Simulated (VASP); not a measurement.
Here is a VASP 6.6.1 calculation.

File INCAR:

```
PREC = Accurate ; ENCUT = 520
EDIFF = 1E-8 ; ISMEAR = -1
SIGMA = 0.05 ; LREAL = F
LASPH = T ; NELM = 100
ALGO = Normal ; ISIF = 2
LWAVE = F ; LCHARG = F
GGA = PE ; LEFG = T
NBANDS = 12
```

The input KPOINTS:

```
Automatic mesh
0
Gamma
  15 15 15
```

POSCAR

```
Ti
1.0
    2.6404604551      0.0000000000      0.0000000000
    0.0000000000      2.6404604551      0.0000000000
    0.0000000000      0.0000000000      2.6404604551
Ti
1
Direct
    0.0000000000      0.0000000000      0.0000000000
```

Potentials or basis: VASP PAW PBE potentials, release 64 (Ti_sv).

Run with:

```sh
$ cat potpaw_PBE.64/Ti_sv/POTCAR > POTCAR
$ mpirun -np 1 vasp_std > vasp.out
```

Q: What does it give for the pressure?

A: -0.1 GPa.

Q: Estimate the band gap on the k mesh.

A: Zero (band 6 reaches 8.17 eV, above the bottom of band 7 at 6.25 eV).

Caveat: without QUAD_EFG the Cq values of the log hold for a quadrupole moment of 1 mb, not for the nuclei.

Timing: the VASP run behind this took 9.5 s on one MPI rank of Intel Xeon 6975P-C (Granite Rapids). The host was shared, so the time is rough.
